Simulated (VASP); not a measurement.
AlN:

```
Al N
1.0
     3.29235    0.00000    0.00000
    -1.64617    2.85126    0.00000
     0.00000    0.00000    4.13696
Al N
2 2
Direct
  0.33333 0.66667 0.25000
  0.66667 0.33333 0.75000
  0.66667 0.33333 0.25000
  0.33333 0.66667 0.75000
```

Base run:

| Property | Result |
| --- | --- |
| Program | VASP 6.6.1 |
| Functional | PBEsol |
| Potentials or basis | VASP PAW PBE potentials, release 64 (Al, N) |
| Cutoff | 600 eV |
| k mesh | 6 × 6 × 4 |
| Occupations | gaussian, width 0.01 eV |
| Spin | no spin polarisation |

Its results: band gap on the k mesh 3.38 eV, direct; pressure 1.3 GPa.

Q: The run is repeated on the same cell with these changes: functional from PBEsol to PBE. What comes out?

A: Band gap on the k mesh 3.47 eV, direct; pressure 5.0 GPa.

PBE binds less tightly than PBEsol, so the same cell stands under more pressure.

Caveats: the PAW data sets were made with another functional, which shifts forces and pressure a little (some runs).

A k mesh can miss the band edges.

Wall time of the runs with 4 atoms in the input: PBEsol single point, 11 s; PBE single point, 11 s. They ran on one MPI rank of AMD EPYC 9R14 (Zen 4). Launch command: `mpirun -np 1 vasp_std > vasp.out`. The times give a sense of scale, and aren't a controlled comparison. The hosts were shared with other jobs.
